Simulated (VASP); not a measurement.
# GaSi2P (an interface model) in VASP: notebook

GaSi2P (an interface model) is run at these levels: PBEsol; tasks: single point.

Everything below comes from runs of VASP 6.6.1. Logs are shortened: lines on timing, memory, paths and dates and some standing lists are left out, and cuts for length are marked.

### 1 The cell of the first run

The cell holds layers of an interface, 12 atoms: a = 3.846 Å, b = 5.438 Å, c = 11.526 Å, α = 90.00°, β = 90.00°, γ = 90.00°.

### 2 Single point, PBEsol

INCAR reads:

```
  PREC = Accurate
  ENCUT = 400
  EDIFF = 1E-6
  ISMEAR = -1
  SIGMA = 0.05
  LREAL = F
  LASPH = T
  NELM = 120
  ALGO = Normal
  ISIF = 2
  LWAVE = F
  LCHARG = F
  GGA = PS
  NELECT = 79.0
  NBANDS = 51
  GGA_COMPAT = F
```

KPOINTS reads:

```
regular mesh
0
Gamma
  4 3 1
```

POSCAR reads:

```
GaSi2P
1.0
    2.7192440000     -2.7192440000      0.0000000000
    0.0000000000      0.0000000000      5.4384880000
   -8.1502530000     -8.1502530000      0.0000000000
Ga Si P
3 6 3
Direct
    0.0006850000      0.9830710000      0.6671210000
    0.5045450000      0.5004890000      0.5033670000
    0.5159610000      0.4914230000      0.8315550000
    0.9922820000      0.9975380000      0.9946880000
    0.0014430000      0.9964720000      0.3348160000
    0.0167720000      0.2603010000      0.1671870000
    0.4976830000      0.7588910000      0.3273020000
    0.5200380000      0.5037240000      0.1697480000
    0.5134720000      0.7530380000      0.0018760000
    0.9894410000      0.2431150000      0.4999840000
    0.9923320000      0.2470140000      0.8318870000
    0.4868930000      0.7617030000      0.6706490000
```

Potentials or basis: VASP PAW PBE potentials, release 64 (Ga_d, Si, P).

Run with:

```
$ cat potpaw_PBE.64/Ga_d/POTCAR potpaw_PBE.64/Si/POTCAR potpaw_PBE.64/P/POTCAR > POTCAR
$ mpirun -np 1 vasp_std > vasp.out
```

OUTCAR:

```text
PREC = Accurate
   ENCUT = 400
   EDIFF = 1E-6
   ISMEAR = -1
   LREAL = F
   LASPH = T
   NELM = 120
   ISIF = 2
   GGA = PS
   NELECT = 79.0

 ion  position               nearest neighbor table
   1  0.001  0.983  0.667-  12 2.22  12 2.31  11 2.38  10 2.39
   2  0.505  0.500  0.503-  10 2.33  12 2.40  10 2.43   7 2.47
   3  0.516  0.491  0.832-  11 2.26  12 2.37  11 2.41   9 2.42
   4  0.992  0.998  0.995-   9 2.27  11 2.32   9 2.41   6 2.45
   5  0.001  0.996  0.335-   7 2.31  10 2.33   7 2.33   6 2.41
   6  0.017  0.260  0.167-   8 2.32   8 2.35   5 2.41   4 2.45
   7  0.498  0.759  0.327-   8 2.29   5 2.31   5 2.33   2 2.47
   8  0.520  0.504  0.170-   7 2.29   6 2.32   6 2.35   9 2.36
   9  0.513  0.753  0.002-   4 2.27   8 2.36   4 2.41   3 2.42
  10  0.989  0.243  0.500-   5 2.33   2 2.33   1 2.39   2 2.43
  11  0.992  0.247  0.832-   3 2.26   4 2.32   1 2.38   3 2.41
  12  0.487  0.762  0.671-   1 2.22   1 2.31   3 2.37   2 2.40

  LATTYP: Found a simple orthorhombic cell.
 ALAT       =     3.8455917442
 B/A-ratio  =     1.4142135624
 C/A-ratio  =     2.9972496032

  Lattice vectors:

 A1 = (   2.7192440000,  -2.7192440000,   0.0000000000)
 A2 = (   0.0000000000,   0.0000000000,   5.4384880000)
 A3 = (  -8.1502530000,  -8.1502530000,   0.0000000000)

Analysis of symmetry for initial positions (statically):
=====================================================================
 Subroutine PRICEL returns:
 Original cell was already a primitive cell.

 Routine SETGRP: Setting up the symmetry group for a
 simple orthorhombic supercell.

 Subroutine GETGRP returns: Found  1 space group operations
 (whereof  1 operations were pure point group operations)
 out of a pool of  8 trial point group operations.

The static configuration has the point symmetry C_1 .

Analysis of symmetry for dynamics (positions and initial velocities):
=====================================================================
 Subroutine PRICEL returns:
 Original cell was already a primitive cell.

 Routine SETGRP: Setting up the symmetry group for a
 simple orthorhombic supercell.

 Subroutine GETGRP returns: Found  1 space group operations
 (whereof  1 operations were pure point group operations)
 out of a pool of  8 trial point group operations.

The dynamic configuration has the point symmetry C_1 .

 Subroutine INISYM returns: Found  1 space group operations
 (whereof  1 operations are pure point group operations),
 and found     1 'primitive' translations

----------------------------------------------------------------------------------------

                                     Primitive cell

  volume of cell :     241.0613

  direct lattice vectors                    reciprocal lattice vectors
     2.719244000 -2.719244000  0.000000000     0.183874636 -0.183874636  0.000000000
     0.000000000  0.000000000  5.438488000     0.000000000  0.000000000  0.183874636
    -8.150253000 -8.150253000  0.000000000    -0.061347789 -0.061347789  0.000000000

  length of vectors
     3.845591744  5.438488000 11.526198329     0.260038004  0.183874636  0.086758875

  position of ions in fractional coordinates (direct lattice)
     0.000685000  0.983071000  0.667121000
     0.504545000  0.500489000  0.503367000
     0.515961000  0.491423000  0.831555000
     0.992282000  0.997538000  0.994688000
     0.001443000  0.996472000  0.334816000
     0.016772000  0.260301000  0.167187000
     0.497683000  0.758891000  0.327302000
     0.520038000  0.503724000  0.169748000
     0.513472000  0.753038000  0.001876000
     0.989441000  0.243115000  0.499984000
     0.992332000  0.247014000  0.831887000
     0.486893000  0.761703000  0.670649000

  ion indices of the primitive-cell ions
   primitive index   ion index
                 1           1
                 2           2
                 3           3
                 4           4
                 5           5
                 6           6
                 7           7
                 8           8
                 9           9
                10          10
                11          11
                12          12

----------------------------------------------------------------------------------------

 KPOINTS: regular mesh

Automatic generation of k-mesh.
 Grid dimensions read from file:
 generate k-points for:    4    3    1

 Generating k-lattice:

  Cartesian coordinates                     Fractional coordinates (reciprocal lattice)
     0.045968659 -0.045968659  0.000000000     0.250000000  0.000000000  0.000000000
     0.000000000  0.000000000  0.061291545     0.000000000  0.333333333  0.000000000
    -0.061347789 -0.061347789  0.000000000     0.000000000  0.000000000  1.000000000

  Length of vectors
     0.065009501  0.061291545  0.086758875

  Shift w.r.t. Gamma in fractional coordinates (k-lattice)
     0.000000000  0.000000000  0.000000000

 Subroutine IBZKPT returns following result:
 ===========================================

 Found      7 irreducible k-points:

 Following reciprocal coordinates:
            Coordinates               Weight
  0.000000  0.000000  0.000000      1.000000
  0.250000  0.000000  0.000000      2.000000
  0.500000  0.000000  0.000000      1.000000
  0.000000  0.333333  0.000000      2.000000
  0.250000  0.333333  0.000000      2.000000
  0.250000 -0.333333  0.000000      2.000000
  0.500000  0.333333  0.000000      2.000000
   k-points           NKPTS =      7   k-points in BZ     NKDIM =      7   number of bands    NBANDS=     51
   number of dos      NEDOS =    301   number of ions     NIONS =     12
   total plane-waves  NPLWV =  80640
   dimension x,y,z NGX =    28 NGY =   36 NGZ =   80
   dimension x,y,z NGXF=    56 NGYF=   72 NGZF=  160
   ions per type =               3   6   3
   NGX,Y,Z   is equivalent  to a cutoff of  12.10, 11.00, 11.54 a.u.
   NGXF,Y,Z  is equivalent  to a cutoff of  24.21, 22.01, 23.08 a.u.
 SYSTEM =  unknown system
   PREC   = accura    normal or accurate (medium, high low for compatibility)
   ISTART =      0    job   : 0-new  1-cont  2-samecut
   ICHARG =      2    charge: 1-file 2-atom 10-const
   ISPIN  =      1    spin polarized calculation?
   LNONCOLLINEAR =      F non collinear calculations
   LSORBIT =      F    spin-orbit coupling
   LASPH  =      T    aspherical Exc in radial PAW
   ENCUT  =  400.0 eV  29.40 Ry    5.42 a.u.   6.27  8.87 18.80*2*pi/ulx,y,z
   NELM   =    120;   NELMIN=  2; NELMDL= -5     # of ELM steps
   EDIFF  = 0.1E-05   stopping-criterion for ELM
   LREAL  =      F    real-space projection
   EDIFFG = 0.1E-04   stopping-criterion for IOM
   NSW    =      0    number of steps for IOM
   IBRION =     -1    ionic relax: 0-MD 1-quasi-New 2-CG
   NFREE  =      0    steps in history (QN), initial steepest desc. (CG)
   ISIF   =      2    stress and relaxation
   ISYM   =      2    0-nonsym 1-usesym 2-fastsym
   POTIM  = 0.5000    time-step for ionic-motion
   TEBEG  =    0.0;   TEEND  =   0.0 temperature during run
   PSTRESS=    0.0 pullay stress
   NELECT =      79.0000    total number of electrons
   NUPDOWN=      -1.0000    fix difference up-down
   EMIN   =  10.00;   EMAX   =-10.00  energy-range for DOS
   EFERMI =   0.00;   METHOD = LEGACY
   ISMEAR =    -1;   SIGMA  =   0.05  broadening in eV -4-tet -1-fermi 0-gaus
   EFERMI_NEDOS =   21; number of points for ismear=-14 and -15
   IALGO  =     38    algorithm
   IMIX   =      4    mixing-type and parameters
     AMIX     =   0.40;   BMIX     =  1.00
     AMIX_MAG =   1.60;   BMIX_MAG =  1.00
  volume/ion in A,a.u.               =      20.09       135.56
  Fermi-wavevector in a.u.,A,eV,Ry     =   1.128690  2.132915 17.333024  1.273941
  Thomas-Fermi vector in A             =   2.265381
   LORBIT       =      0    0 simple, 1 ext, 2 COOP (PROOUT), +10 PAW based schemes
   GGA     = PS    functional components
   LHFCALC =     F    Hartree Fock is set to
   AEXX    =    0.0000 exact exchange contribution
   IVDW    =     0    specifies the selected vdW correction
   LEPSILON=     F    determine dielectric tensor
   LRPA    =     F    only Hartree local field effects (RPA)
 non-spin polarized calculation
  energy-cutoff  :      400.00
  volume of cell :      241.06
 maximum number of plane-waves:      4408
 NGX is ok and might be reduce to    28
   NGX = 13   NGY = 17   NGZ = 37

 number of electron      79.0000000 magnetization

 Free energy of the ion-electron system (eV)
  ---------------------------------------------------
  ext. energy  EPLUGINS =         0.00000000
  ---------------------------------------------------
  free energy    TOTEN  =       -56.48559105 eV

  energy without entropy =      -56.45992527  energy(sigma->0) =      -56.47275816

 E-fermi :   6.4305     XC(G=0):  -9.8909

 val. band max:        6.3102312056   @ k =   0.5000   0.0000   0.0000
 cond. band min:       6.4567129341   @ k =   0.2500   0.0000   0.0000
 fundamental gap:      0.1464817286
 Fermi energy:         6.4304995979

 k-point     1 :       0.0000    0.0000    0.0000
  band No.  band energies     occupation
      1      -9.8037      2.00000
      2      -9.7052      2.00000
      3      -9.6981      2.00000
      4      -9.6144      2.00000
      5      -9.5896      2.00000
      6      -9.5275      2.00000
[... 43 lines left out ...]
     50       9.2464      0.00000
     51       9.3558      0.00000

 k-point     2 :       0.2500    0.0000    0.0000
  band No.  band energies     occupation
      1      -9.8012      2.00000
      2      -9.7076      2.00000
      3      -9.6968      2.00000
      4      -9.6105      2.00000
      5      -9.6005      2.00000
      6      -9.5256      2.00000
[... 262 lines left out ...]
 k-point     7 :       0.5000    0.3333    0.0000
  band No.  band energies     occupation
      1      -9.8144      2.00000
      2      -9.7042      2.00000
      3      -9.6801      2.00000
      4      -9.6112      2.00000
      5      -9.6042      2.00000
      6      -9.5432      2.00000
[... 43 lines left out ...]
     50       9.4942      0.00000
     51       9.6431      0.00000

------------------------ aborting loop because EDIFF is reached ----------------------------------------

  FORCE on cell =-STRESS in cart. coord.  units (eV):
  Direction    XX          YY          ZZ          XY          YZ          ZX
  --------------------------------------------------------------------------------------
  -------------------------------------------------------------------------------------
  Total       12.6577616     12.1918420      4.4976598     -1.9219689      0.7003873     -1.3440052
  in kB       84.1279015     81.0312369     29.8930171    -12.7740760      4.6550184     -8.9327276
  external PRESSURE =      65.0173851 kB  Pullay stress =       0.0000000 kB

 VOLUME and BASIS-vectors are now :
 -----------------------------------------------------------------------------
  energy-cutoff  :      400.00
  volume of cell :      241.06
      direct lattice vectors                 reciprocal lattice vectors
     2.719244000 -2.719244000  0.000000000     0.183874636 -0.183874636  0.000000000
     0.000000000  0.000000000  5.438488000     0.000000000  0.000000000  0.183874636
    -8.150253000 -8.150253000  0.000000000    -0.061347789 -0.061347789  0.000000000

 POSITION                                       TOTAL-FORCE (eV/Angst)
 -----------------------------------------------------------------------------------
     -5.43534     -5.43907      5.34642        -0.472105      0.558698      1.165686
     -2.73059     -5.47455      2.72190         0.036875      0.722786      0.418767
     -5.37436     -8.18041      2.67260        -0.936419      0.264864      0.663555
     -5.40870    -10.80522      5.42510         0.114233     -1.151709      0.586187
     -2.72491     -2.73276      5.41930         0.191807      0.491309      0.673437
     -1.31701     -1.40822      1.41564         0.080685      0.102275     -0.641525
     -1.31427     -4.02092      4.12722        -0.596915     -0.940382     -0.235388
      0.03062     -2.79760      2.73950         0.278827      0.548599      0.259009
      1.38097     -1.41155      4.09539        -0.410723      0.789248     -0.279324
     -1.38446     -6.76553      1.32218         0.194954     -0.567840     -0.370087
     -4.08170     -9.47848      1.34338         0.785994     -0.423121     -0.704440
     -4.14198     -6.78994      4.14251         0.732788     -0.394728     -1.535878
 -----------------------------------------------------------------------------------
    total drift:                               -0.001205      0.000361      0.000912

  FREE ENERGIE OF THE ION-ELECTRON SYSTEM (eV)
  ---------------------------------------------------
  free  energy   TOTEN  =       -56.4855910470 eV

  energy  without entropy=      -56.4599252690  energy(sigma->0) =      -56.47275816
```

It took 89 s on 1 thread of Intel Xeon (Emerald Rapids), shared host; peak memory 0.28 GiB.

Results:

```yaml
Free_energy: -56.4856 eV
Largest_force: 1.747 eV/Å
```

Forces in eV/Å, atoms in the order of the input:
```
Ga  -0.472  0.559  1.166
Ga   0.037  0.723  0.419
Ga  -0.936  0.265  0.664
Si   0.114 -1.152  0.586
Si   0.192  0.491  0.673
Si   0.081  0.102 -0.642
Si  -0.597 -0.940 -0.235
Si   0.279  0.549  0.259
Si  -0.411  0.789 -0.279
P    0.195 -0.568 -0.370
P    0.786 -0.423 -0.704
P    0.733 -0.395 -1.536
```

Caveat: the k points lie up to 0.55 Å⁻¹ apart, too coarse for converged energies and pressures of a metal; the cell carries a net charge on a neutralising background, which shifts energy and pressure; the cell is charged against a uniform background, so pressure and absolute levels hang on convention; the PAW data sets were made with another functional, which shifts forces and pressure a little; an odd number of electrons without spin polarisation forces a metal; a magnetic or distorted state may lie lower.

(Continued in part 2 of 2.)
